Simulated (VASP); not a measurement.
# GaP in VASP: a series of runs

The runs below take GaP through single point, with PBE.

All numbers are computed with VASP 6.6.1; they aren't measurements. Logs are shortened: lines on timing, memory, paths and dates and some standing lists are left out, and cuts for length are marked.

## (1) The cell of the first run

The cell holds a slab with vacuum, 6 atoms: a = 3.893 Å, b = 5.506 Å, c = 19.893 Å, α = 90.00°, β = 90.00°, γ = 90.00°.

## (2) Single point, PBE

Contents of INCAR:

```
SYSTEM = GaP
PREC     = Accurate       ! precision mode
ENCUT    = 520            ! plane-wave cutoff, eV
EDIFF    = 1E-7           ! SCF threshold, eV
ISMEAR   = -1             ! smearing method
SIGMA    = 0.02           ! smearing width, eV
LREAL    = .False.        ! projectors in reciprocal space
LASPH    = .True.         ! aspherical terms in the spheres
NELM     = 100            ! most SCF steps
ALGO     = Normal         ! electronic algorithm
ISIF     = 2              ! what is computed and relaxed
LWAVE    = .False.        ! write WAVECAR
LCHARG   = .False.        ! write CHGCAR
LDIPOL   = .True.       
IDIPOL   = 3            
DIPOL    = 0.5 0.5 0.500
GGA      = PE             ! functional
NBANDS   = 36             ! bands
EFIELD   = -0.1
```

Contents of KPOINTS:

```
Automatic mesh
0
Gamma
  8 6 1
  0 0 0
```

Contents of POSCAR:

```
GaP
1.0
    3.8933171696      0.0000000000      0.0000000000
    0.0000000000      5.5059819439      0.0000000000
    0.0000000000      0.0000000000     19.8933000000
Ga P
3 3
Direct
    0.2500000000      0.0887935768      0.4193597606
    0.7500000000      0.6666220410      0.5000063416
    0.2500000000      0.0887978301      0.5806352989
    0.7500000000      0.8733187776      0.3916346827
    0.2500000000      0.4091476525      0.4999952967
    0.7500000000      0.8733201220      0.6083686195
```

Potentials or basis: VASP PAW PBE potentials, release 64 (Ga_d, P).

The run is started by

```bash
$ cat potpaw_PBE.64/Ga_d/POTCAR potpaw_PBE.64/P/POTCAR > POTCAR
$ mpirun -np 1 vasp_std > vasp.out
```

OUTCAR:

```text
SYSTEM = GaP
   PREC = Accurate
   ENCUT = 520
   EDIFF = 1E-7
   ISMEAR = -1
   LREAL = .False.
   LASPH = .True.
   NELM = 100
   ISIF = 2
   GGA = PE

 ion  position               nearest neighbor table
   1  0.250  0.089  0.419-   4 2.35   4 2.35   5 2.38
   2  0.750  0.667  0.500-   5 2.41   5 2.41   6 2.44   4 2.44
   3  0.250  0.089  0.581-   6 2.35   6 2.35   5 2.38
   4  0.750  0.873  0.392-   1 2.35   1 2.35   2 2.44
   5  0.250  0.409  0.500-   1 2.38   3 2.38   2 2.41   2 2.41
   6  0.750  0.873  0.608-   3 2.35   3 2.35   2 2.44

  LATTYP: Found a simple orthorhombic cell.
 ALAT       =     3.8933171696
 B/A-ratio  =     1.4142135624
 C/A-ratio  =     5.1096016927

  Lattice vectors:

 A1 = (   3.8933171696,   0.0000000000,   0.0000000000)
 A2 = (   0.0000000000,   5.5059819439,   0.0000000000)
 A3 = (   0.0000000000,   0.0000000000,  19.8933000000)

Analysis of symmetry for initial positions (statically):
=====================================================================
 Subroutine PRICEL returns:
 Original cell was already a primitive cell.

 Routine SETGRP: Setting up the symmetry group for a
 simple orthorhombic supercell.

 Subroutine GETGRP returns: Found  2 space group operations
 (whereof  1 operations were pure point group operations)
 out of a pool of  8 trial point group operations.

The static configuration has the point symmetry C_1 .
 The point group associated with its full space group is C_1h.

Analysis of symmetry for dynamics (positions and initial velocities):
=====================================================================
 An external electric field (EFIELD) may reduce the allowed symmetry operations
 Subroutine PRICEL returns:
 Original cell was already a primitive cell.

 Routine SETGRP: Setting up the symmetry group for a
 simple orthorhombic supercell.

 Subroutine GETGRP returns: Found  2 space group operations
 (whereof  1 operations were pure point group operations)
 out of a pool of  8 trial point group operations.

The dynamic configuration has the point symmetry C_1 .
 The point group associated with its full space group is C_1h.

 Subroutine INISYM returns: Found  2 space group operations
 (whereof  1 operations are pure point group operations),
 and found     1 'primitive' translations

----------------------------------------------------------------------------------------

                                     Primitive cell

  volume of cell :     426.4434

  direct lattice vectors                    reciprocal lattice vectors
     3.893317170  0.000000000  0.000000000     0.256850381  0.000000000  0.000000000
     0.000000000  5.505981944  0.000000000     0.000000000  0.181620646  0.000000000
     0.000000000  0.000000000 19.893300000     0.000000000  0.000000000  0.050268181

  length of vectors
     3.893317170  5.505981944 19.893300000     0.256850381  0.181620646  0.050268181

  position of ions in fractional coordinates (direct lattice)
     0.250000000  0.088793577  0.419359761
     0.750000000  0.666622041  0.500006342
     0.250000000  0.088797830  0.580635299
     0.750000000  0.873318778  0.391634683
     0.250000000  0.409147653  0.499995297
     0.750000000  0.873320122  0.608368619

  ion indices of the primitive-cell ions
   primitive index   ion index
                 1           1
                 2           2
                 3           3
                 4           4
                 5           5
                 6           6

----------------------------------------------------------------------------------------

 KPOINTS: Automatic mesh

Automatic generation of k-mesh.
 Grid dimensions read from file:
 generate k-points for:    8    6    1

 Generating k-lattice:

  Cartesian coordinates                     Fractional coordinates (reciprocal lattice)
     0.032106298  0.000000000  0.000000000     0.125000000  0.000000000  0.000000000
     0.000000000  0.030270108  0.000000000     0.000000000  0.166666667  0.000000000
     0.000000000  0.000000000  0.050268181     0.000000000  0.000000000  1.000000000

  Length of vectors
     0.032106298  0.030270108  0.050268181

  Shift w.r.t. Gamma in fractional coordinates (k-lattice)
     0.000000000  0.000000000  0.000000000

 Subroutine IBZKPT returns following result:
 ===========================================

 Found     20 irreducible k-points:

 Following reciprocal coordinates:
            Coordinates               Weight
  0.000000  0.000000  0.000000      1.000000
  0.125000  0.000000  0.000000      2.000000
  0.250000  0.000000  0.000000      2.000000
  0.375000  0.000000  0.000000      2.000000
  0.500000  0.000000  0.000000      1.000000
  0.000000  0.166667  0.000000      2.000000
[... 12 lines left out ...]
  0.375000  0.500000  0.000000      2.000000
  0.500000  0.500000  0.000000      1.000000
   k-points           NKPTS =     20   k-points in BZ     NKDIM =     20   number of bands    NBANDS=     36
   number of dos      NEDOS =    301   number of ions     NIONS =      6
   total plane-waves  NPLWV = 189000
   dimension x,y,z NGX =    30 NGY =   42 NGZ =  150
   dimension x,y,z NGXF=    60 NGYF=   84 NGZF=  300
   ions per type =               3   3
   NGX,Y,Z   is equivalent  to a cutoff of  12.81, 12.68, 12.54 a.u.
   NGXF,Y,Z  is equivalent  to a cutoff of  25.62, 25.36, 25.07 a.u.
 SYSTEM =  GaP
   PREC   = accura    normal or accurate (medium, high low for compatibility)
   ISTART =      0    job   : 0-new  1-cont  2-samecut
   ICHARG =      2    charge: 1-file 2-atom 10-const
   ISPIN  =      1    spin polarized calculation?
   LNONCOLLINEAR =      F non collinear calculations
   LSORBIT =      F    spin-orbit coupling
   LASPH  =      T    aspherical Exc in radial PAW
   ENCUT  =  520.0 eV  38.22 Ry    6.18 a.u.   7.24 10.24 36.99*2*pi/ulx,y,z
   NELM   =    100;   NELMIN=  2; NELMDL= -5     # of ELM steps
   EDIFF  = 0.1E-06   stopping-criterion for ELM
   LREAL  =      F    real-space projection
   EDIFFG = 0.1E-05   stopping-criterion for IOM
   NSW    =      0    number of steps for IOM
   IBRION =     -1    ionic relax: 0-MD 1-quasi-New 2-CG
   NFREE  =      0    steps in history (QN), initial steepest desc. (CG)
   ISIF   =      2    stress and relaxation
   ISYM   =      2    0-nonsym 1-usesym 2-fastsym
   POTIM  = 0.5000    time-step for ionic-motion
   TEBEG  =    0.0;   TEEND  =   0.0 temperature during run
   PSTRESS=    0.0 pullay stress
   NELECT =      54.0000    total number of electrons
   NUPDOWN=      -1.0000    fix difference up-down
   EMIN   =  10.00;   EMAX   =-10.00  energy-range for DOS
   EFERMI =   0.00;   METHOD = LEGACY
   ISMEAR =    -1;   SIGMA  =   0.02  broadening in eV -4-tet -1-fermi 0-gaus
   EFERMI_NEDOS =   21; number of points for ismear=-14 and -15
   IALGO  =     38    algorithm
   IMIX   =      4    mixing-type and parameters
     AMIX     =   0.40;   BMIX     =  1.00
     AMIX_MAG =   1.60;   BMIX_MAG =  1.00
  volume/ion in A,a.u.               =      71.07       479.63
  Fermi-wavevector in a.u.,A,eV,Ry     =   0.822089  1.553523  9.195235  0.675831
  Thomas-Fermi vector in A             =   1.933363
   LORBIT       =      0    0 simple, 1 ext, 2 COOP (PROOUT), +10 PAW based schemes
   GGA     = PE    functional components
   LHFCALC =     F    Hartree Fock is set to
   AEXX    =    0.0000 exact exchange contribution
   IVDW    =     0    specifies the selected vdW correction
   LEPSILON=     F    determine dielectric tensor
   LRPA    =     F    only Hartree local field effects (RPA)
 non-spin polarized calculation
  energy-cutoff  :      520.00
  volume of cell :      426.44
 maximum number of plane-waves:     11516
 NGX is ok and might be reduce to    30
   NGX = 15   NGY = 21   NGZ = 73

 dipolmoment           0.000000      0.000000      0.000000 electrons x Angstroem

 number of electron      53.9999996 magnetization

 dipolmoment           0.000000      0.000000     -0.071577 electrons x Angstroem

 Free energy of the ion-electron system (eV)
  ---------------------------------------------------
  ext. energy  EPLUGINS =         0.00000000
  ---------------------------------------------------
  free energy    TOTEN  =       -25.26597653 eV

  energy without entropy =      -25.26597646  energy(sigma->0) =      -25.26597649

 E-fermi :  -2.3342     XC(G=0):  -3.5814

 val. band max:       -2.5869944196   @ k =   0.0000   0.0000   0.0000
 cond. band min:      -2.0813207042   @ k =   0.5000   0.0000   0.0000
 fundamental gap:      0.5056737153
 Fermi energy:        -2.3341558371

 k-point     1 :       0.0000    0.0000    0.0000
  band No.  band energies     occupation
      1     -17.2268      2.00000
      2     -17.1797      2.00000
      3     -17.1623      2.00000
      4     -17.0828      2.00000
      5     -17.0802      2.00000
      6     -17.0524      2.00000
[... 28 lines left out ...]
     35       2.2910      0.00000
     36       2.4472      0.00000

 k-point     2 :       0.1250    0.0000    0.0000
  band No.  band energies     occupation
      1     -17.2244      2.00000
      2     -17.1758      2.00000
      3     -17.1614      2.00000
      4     -17.0846      2.00000
      5     -17.0820      2.00000
      6     -17.0576      2.00000
[... 28 lines left out ...]
     35       2.2802      0.00000
     36       2.6625      0.00000

 k-point     3 :       0.2500    0.0000    0.0000
  band No.  band energies     occupation
      1     -17.2195      2.00000
      2     -17.1667      2.00000
      3     -17.1582      2.00000
      4     -17.0942      2.00000
      5     -17.0826      2.00000
      6     -17.0691      2.00000
[... 28 lines left out ...]
     35       2.9681      0.00000
     36       3.1028      0.00000

 k-point     4 :       0.3750    0.0000    0.0000
  band No.  band energies     occupation
      1     -17.2158      2.00000
      2     -17.1579      2.00000
      3     -17.1530      2.00000
      4     -17.1060      2.00000
      5     -17.0859      2.00000
      6     -17.0779      2.00000
[... 28 lines left out ...]
     35       3.2679      0.00000
     36       3.7525      0.00000

 k-point     5 :       0.5000    0.0000    0.0000
  band No.  band energies     occupation
      1     -17.2146      2.00000
      2     -17.1542      2.00000
      3     -17.1497      2.00000
      4     -17.1119      2.00000
      5     -17.0901      2.00000
      6     -17.0792      2.00000
[... 499 lines left out ...]
 k-point    18 :       0.2500    0.5000    0.0000
  band No.  band energies     occupation
      1     -17.2198      2.00000
      2     -17.1675      2.00000
      3     -17.1575      2.00000
      4     -17.0942      2.00000
      5     -17.0825      2.00000
      6     -17.0675      2.00000
[... 28 lines left out ...]
     35       3.3088      0.00000
     36       3.6690      0.00000

 k-point    19 :       0.3750    0.5000    0.0000
  band No.  band energies     occupation
      1     -17.2110      2.00000
      2     -17.1575      2.00000
      3     -17.1527      2.00000
      4     -17.1058      2.00000
      5     -17.0854      2.00000
      6     -17.0757      2.00000
[... 28 lines left out ...]
     35       3.4195      0.00000
     36       3.7505      0.00000

 k-point    20 :       0.5000    0.5000    0.0000
  band No.  band energies     occupation
      1     -17.2075      2.00000
      2     -17.1532      2.00000
      3     -17.1498      2.00000
      4     -17.1116      2.00000
      5     -17.0891      2.00000
      6     -17.0771      2.00000
[... 28 lines left out ...]
     35       3.0533      0.00000
     36       4.2115      0.00000

------------------------ aborting loop because EDIFF is reached ----------------------------------------

 vacuum level on the upper side and lower side of the slab       (xc-potential included)         0.659        -0.718

  FORCE on cell =-STRESS in cart. coord.  units (eV):
  Direction    XX          YY          ZZ          XY          YZ          ZX
  --------------------------------------------------------------------------------------
  -------------------------------------------------------------------------------------
  Total       -2.4177863     -1.5781427     -0.0235015      0.0000000     -0.0416753      0.0000000
  in kB       -9.0837904     -5.9291911     -0.0882966      0.0000000     -0.1565771      0.0000000
  external PRESSURE =      -5.0337594 kB  Pullay stress =       0.0000000 kB

 VOLUME and BASIS-vectors are now :
 -----------------------------------------------------------------------------
  energy-cutoff  :      520.00
  volume of cell :      426.44
      direct lattice vectors                 reciprocal lattice vectors
     3.893317170  0.000000000  0.000000000     0.256850381  0.000000000  0.000000000
     0.000000000  5.505981944  0.000000000     0.000000000  0.181620646  0.000000000
     0.000000000  0.000000000 19.893300000     0.000000000  0.000000000  0.050268181

 POSITION                                       TOTAL-FORCE (eV/Angst)
 -----------------------------------------------------------------------------------
      0.97333      0.48890      8.34245         0.000000     -0.003750      0.007908
      2.91999      3.67041      9.94678         0.000000      0.005584      0.021882
      0.97333      0.48892     11.55075         0.000000     -0.022830      0.019213
      2.91999      4.80848      7.79091         0.000000      0.010955     -0.013101
      0.97333      2.25276      9.94656         0.000000      0.004220     -0.012710
      2.91999      4.80848     12.10246         0.000000      0.005821     -0.023192
 -----------------------------------------------------------------------------------
    total drift:                                0.000000     -0.000194     -0.000022

  FREE ENERGIE OF THE ION-ELECTRON SYSTEM (eV)
  ---------------------------------------------------
  free  energy   TOTEN  =       -25.2659765297 eV

  energy  without entropy=      -25.2659764562  energy(sigma->0) =      -25.26597649

 vacuum level on the upper side and lower side of the slab         3.475         2.130
```

Wall time 8.2 min (1 thread of Oxide Virtual Turin-like, shared host); peak memory 0.56 GiB.

What came out:

| Property | Result |
| --- | --- |
| Free energy | -25.2660 eV |
| Largest force | 0.030 eV/Å |
| Band gap on the k mesh | 0.51 eV (least direct gap 0.92 eV) |

Forces in eV/Å, atoms in the order of the input:
```
Ga   0.000 -0.004  0.008
Ga   0.000  0.006  0.022
Ga   0.000 -0.023  0.019
P    0.000  0.011 -0.013
P    0.000  0.004 -0.013
P    0.000  0.006 -0.023
```

Levels at points of the mesh, in eV from the valence-band top:
```
           k point  band 24  band 25  band 26  band 27  band 28  band 29  band 30  band 31
(0.00, 0.00, 0.00)    -0.83    -0.77    -0.70     0.00     1.70     1.93     2.95     3.11
(0.50, 0.00, 0.00)    -1.83    -1.41    -1.27    -0.41     0.51     2.11     3.13     3.19
(0.00, 0.50, 0.00)    -1.05    -0.88    -0.79    -0.22     1.19     2.22     2.76     3.68
(0.50, 0.50, 0.00)    -2.27    -1.85    -0.54    -0.36     1.12     3.10     3.28     3.50
```

Caveat: semilocal functionals underestimate gaps, and a narrow one can read as zero.

## (3) Single point, PBE

Contents of INCAR:

```
ALGO = Normal
EDIFF = 1E-6
ENCUT = 520
GGA = PE
ISIF = 2
ISMEAR = -1
LASPH = True
LCHARG = False
LREAL = False
LWAVE = False
NBANDS = 36
NELM = 60
PREC = Accurate
SIGMA = 0.02
```

Contents of KPOINTS:

```
k-points
0
Gamma
  8 6 1
```

POSCAR is that of step 2.

Potentials or basis: VASP PAW PBE potentials, release 64 (Ga_d, P).

The run is started by

```bash
$ cat potpaw_PBE.64/Ga_d/POTCAR potpaw_PBE.64/P/POTCAR > POTCAR
$ mpirun -np 1 vasp_std > vasp.out
```

It took 8.6 min on 1 thread of Oxide Virtual Turin-like, shared host; peak memory 0.56 GiB.

Results (log left out):

```
Free energy            : -25.2624 eV
Largest force          : 0.014 eV/Å
Band gap on the k mesh : 0.51 eV (least direct gap 0.92 eV)
```

Forces on the atoms (eV/Å):
```
Ga   0.000 -0.013 -0.005
Ga   0.000  0.006 -0.001
Ga   0.000 -0.013  0.005
P    0.000  0.008  0.006
P    0.000  0.004  0.000
P    0.000  0.009 -0.005
```

Levels at points of the mesh, in eV from the valence-band top:
```csv
k point,band 25,band 26,band 27,band 28,band 29,band 30
"(0.00, 0.00, 0.00)",-0.77,-0.70,0.00,1.70,1.93,2.95
"(0.50, 0.00, 0.00)",-1.41,-1.27,-0.41,0.51,2.12,3.13
"(0.00, 0.50, 0.00)",-0.88,-0.79,-0.22,1.19,2.22,2.76
"(0.50, 0.50, 0.00)",-1.85,-0.54,-0.36,1.12,3.10,3.28
```

Caveat: there is no dipole correction, which matters where the two faces differ; semilocal functionals underestimate gaps, and a narrow one can read as zero.
